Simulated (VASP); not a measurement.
# O in VASP: single point with PBE

Aim: the single point of O with PBE.

Everything below comes from runs of VASP 6.6.1. Logs are shortened: lines on timing, memory, paths and dates and some standing lists are left out, and cuts for length are marked.

### Step 1. The cell of the first run

The cell holds a sublattice, 1 atom: a = 3.405 Å, b = 3.405 Å, c = 3.405 Å, α = 60.00°, β = 60.00°, γ = 60.00°.

### Step 2. Single point, PBE

Input file INCAR:

```
SYSTEM = O
PREC = Accurate
ENCUT = 520
EDIFF = 1E-6
ISMEAR = 0
SIGMA = 0.1
LREAL = .FALSE.
LASPH = .TRUE.
NELM = 120
ALGO = Normal
ISIF = 2
LWAVE = .FALSE.
LCHARG = .TRUE.
GGA = PE
LELF = .TRUE.
LVHAR = .TRUE.
NBANDS = 9
GGA_COMPAT = .FALSE.
```

Input file KPOINTS:

```
regular mesh
0
G
  10 10 10
  0 0 0
```

Input file POSCAR:

```
O
1.0
    0.0000000000      2.4080000000      2.4080000000
    2.4080000000      0.0000000000      2.4080000000
    2.4080000000      2.4080000000      0.0000000000
O
1
Direct
    0.2500000000      0.2500000000      0.2500000000
```

Potentials or basis: VASP PAW PBE potentials, release 64 (O).

On the command line:

```console
> cat potpaw_PBE.64/O/POTCAR > POTCAR
> mpirun -np 1 vasp_std > vasp.out
```

OUTCAR:

```text
SYSTEM = O
   PREC = Accurate
   ENCUT = 520
   EDIFF = 1E-6
   ISMEAR = 0
   LREAL = .FALSE.
   LASPH = .TRUE.
   NELM = 120
   ISIF = 2
   GGA = PE

 ion  position               nearest neighbor table
   1  0.250  0.250  0.250-

  LATTYP: Found a face centered cubic cell.
 ALAT       =     4.8160000000

  Lattice vectors:

 A1 = (   0.0000000000,   2.4080000000,   2.4080000000)
 A2 = (   2.4080000000,   0.0000000000,   2.4080000000)
 A3 = (   2.4080000000,   2.4080000000,   0.0000000000)

Analysis of symmetry for initial positions (statically):
=====================================================================
 Subroutine PRICEL returns:
 Original cell was already a primitive cell.

 Routine SETGRP: Setting up the symmetry group for a
 face centered cubic supercell.

 Subroutine GETGRP returns: Found 48 space group operations
 (whereof 24 operations were pure point group operations)
 out of a pool of 48 trial point group operations.

The static configuration has the point symmetry T_d .
 The point group associated with its full space group is O_h .

Analysis of symmetry for dynamics (positions and initial velocities):
=====================================================================
 Subroutine PRICEL returns:
 Original cell was already a primitive cell.

 Routine SETGRP: Setting up the symmetry group for a
 face centered cubic supercell.

 Subroutine GETGRP returns: Found 48 space group operations
 (whereof 24 operations were pure point group operations)
 out of a pool of 48 trial point group operations.

The dynamic configuration has the point symmetry T_d .
 The point group associated with its full space group is O_h .

 Subroutine INISYM returns: Found 48 space group operations
 (whereof 24 operations are pure point group operations),
 and found     1 'primitive' translations

----------------------------------------------------------------------------------------

                                     Primitive cell

  volume of cell :      27.9254

  direct lattice vectors                    reciprocal lattice vectors
     0.000000000  2.408000000  2.408000000    -0.207641196  0.207641196  0.207641196
     2.408000000  0.000000000  2.408000000     0.207641196 -0.207641196  0.207641196
     2.408000000  2.408000000  0.000000000     0.207641196  0.207641196 -0.207641196

[... 76 lines left out ...]
   LNONCOLLINEAR =      F non collinear calculations
   LSORBIT =      F    spin-orbit coupling
   LASPH  =      T    aspherical Exc in radial PAW
   ENCUT  =  520.0 eV  38.22 Ry    6.18 a.u.   6.33  6.33  6.33*2*pi/ulx,y,z
   NELM   =    120;   NELMIN=  2; NELMDL= -5     # of ELM steps
   EDIFF  = 0.1E-05   stopping-criterion for ELM
   LREAL  =      F    real-space projection
   EDIFFG = 0.1E-04   stopping-criterion for IOM
   NSW    =      0    number of steps for IOM
   IBRION =     -1    ionic relax: 0-MD 1-quasi-New 2-CG
   NFREE  =      0    steps in history (QN), initial steepest desc. (CG)
   ISIF   =      2    stress and relaxation
   ISYM   =      2    0-nonsym 1-usesym 2-fastsym
   POTIM  = 0.5000    time-step for ionic-motion
   TEBEG  =    0.0;   TEEND  =   0.0 temperature during run
   PSTRESS=    0.0 pullay stress
   NELECT =       6.0000    total number of electrons
   NUPDOWN=      -1.0000    fix difference up-down
   EMIN   =  10.00;   EMAX   =-10.00  energy-range for DOS
   EFERMI =   0.00;   METHOD = LEGACY
   ISMEAR =     0;   SIGMA  =   0.10  broadening in eV -4-tet -1-fermi 0-gaus
   EFERMI_NEDOS =   21; number of points for ismear=-14 and -15
   IALGO  =     38    algorithm
   IMIX   =      4    mixing-type and parameters
     AMIX     =   0.40;   BMIX     =  1.00
     AMIX_MAG =   1.60;   BMIX_MAG =  1.00
  volume/ion in A,a.u.               =      27.93       188.45
  Fermi-wavevector in a.u.,A,eV,Ry     =   0.980525  1.852924 13.081045  0.961430
  Thomas-Fermi vector in A             =   2.111462
   LORBIT       =      0    0 simple, 1 ext, 2 COOP (PROOUT), +10 PAW based schemes
   GGA     = PE    functional components
   LHFCALC =     F    Hartree Fock is set to
   AEXX    =    0.0000 exact exchange contribution
   IVDW    =     0    specifies the selected vdW correction
   LEPSILON=     F    determine dielectric tensor
   LRPA    =     F    only Hartree local field effects (RPA)
 non-spin polarized calculation
 Gauss-broadening in eV      SIGMA  =   0.10
  energy-cutoff  :      520.00
  volume of cell :       27.93
 maximum number of plane-waves:       763
 NGX is ok and might be reduce to    28
   NGX = 13   NGY = 13   NGZ = 13

 number of electron       5.9999998 magnetization

 Free energy of the ion-electron system (eV)
  ---------------------------------------------------
  ext. energy  EPLUGINS =         0.00000000
  ---------------------------------------------------
  free energy    TOTEN  =        -0.65845894 eV

  energy without entropy =       -0.60972898  energy(sigma->0) =       -0.63409396

 E-fermi :  -6.4448     XC(G=0):  -6.2343

 val. band max:       -6.4460341112   @ k =  -0.4000   0.3000   0.1000
 cond. band min:      -6.4378151246   @ k =   0.5000   0.3000   0.1000
 fundamental gap:      0.0082189866
 Fermi energy:        -6.4448392310

 k-point     1 :       0.0000    0.0000    0.0000
  band No.  band energies     occupation
      1     -21.8231      2.00000
      2      -6.2090      0.00085
      3      -6.2090      0.00085
      4      -6.2090      0.00085
      5       1.9826      0.00000
      6      15.6467      0.00000
      7      15.6467      0.00000
      8      15.6467      0.00000
      9      17.7274      0.00000
[... 265 lines left out ...]
 k-point    24 :       0.4000    0.3000    0.0000
  band No.  band energies     occupation
      1     -21.5956      2.00000
      2      -7.0552      2.00000
      3      -6.5062      1.61452
      4      -6.4673      1.24895
      5       5.4032      0.00000
      6      10.2689      0.00000
      7      10.6988      0.00000
      8      14.5550      0.00000
      9      14.8611      0.00000

 [... further k-points ...]
[... 5 lines left out ...]
  --------------------------------------------------------------------------------------
  -------------------------------------------------------------------------------------
  Total       -1.0324599     -1.0324599     -1.0324599      0.0000000      0.0000000      0.0000000
  in kB      -59.2358110    -59.2358110    -59.2358110      0.0000000      0.0000000      0.0000000
  external PRESSURE =     -59.2358110 kB  Pullay stress =       0.0000000 kB

 VOLUME and BASIS-vectors are now :
 -----------------------------------------------------------------------------
  energy-cutoff  :      520.00
  volume of cell :       27.93
      direct lattice vectors                 reciprocal lattice vectors
     0.000000000  2.408000000  2.408000000    -0.207641196  0.207641196  0.207641196
     2.408000000  0.000000000  2.408000000     0.207641196 -0.207641196  0.207641196
     2.408000000  2.408000000  0.000000000     0.207641196  0.207641196 -0.207641196

 POSITION                                       TOTAL-FORCE (eV/Angst)
 -----------------------------------------------------------------------------------
      1.20400      1.20400      1.20400        -0.000000      0.000000      0.000000
 -----------------------------------------------------------------------------------
    total drift:                                0.000000      0.000000      0.000000

  FREE ENERGIE OF THE ION-ELECTRON SYSTEM (eV)
  ---------------------------------------------------
  free  energy   TOTEN  =        -0.6584589368 eV

  energy  without entropy=       -0.6097289797  energy(sigma->0) =       -0.63409396
```

OSZICAR:

```text
N       E                     dE             d eps       ncg     rms          rms(c)
DAV:   1     0.200482418934E+02    0.20048E+02   -0.31154E+03   870   0.547E+02
DAV:   2    -0.116996374603E+00   -0.20165E+02   -0.19987E+02   908   0.109E+02
DAV:   3    -0.668480378615E+00   -0.55148E+00   -0.52141E+00  1007   0.185E+01
DAV:   4    -0.670180259018E+00   -0.16999E-02   -0.16994E-02   886   0.114E+00
DAV:   5    -0.670187613102E+00   -0.73541E-05   -0.73551E-05   929   0.714E-02    0.586E-01
DAV:   6    -0.658844876262E+00    0.11343E-01   -0.38278E-02   876   0.111E+00    0.139E-01
DAV:   7    -0.658386530770E+00    0.45835E-03   -0.24893E-03   884   0.290E-01    0.834E-02
DAV:   8    -0.658453194287E+00   -0.66664E-04   -0.10780E-04   853   0.114E-01    0.757E-03
DAV:   9    -0.658456641995E+00   -0.34477E-05   -0.98638E-07   920   0.764E-03    0.291E-03
DAV:  10    -0.658458898292E+00   -0.22563E-05   -0.17758E-06   859   0.115E-02    0.261E-04
DAV:  11    -0.658458936827E+00   -0.38535E-07   -0.20082E-08   551   0.124E-03
   1 F= -.65845894E+00 E0= -.63409396E+00  d E =-.487300E-01
```

Wall time 34 s (1 thread of Intel Xeon 8259CL, shared host); peak memory 0.15 GiB.

What came out:

* Free energy: -0.6585 eV
* Pressure: -5.9 GPa
* Band gap on the k mesh: zero (band 3 reaches -6.21 eV, above the bottom of band 4 at -6.58 eV)
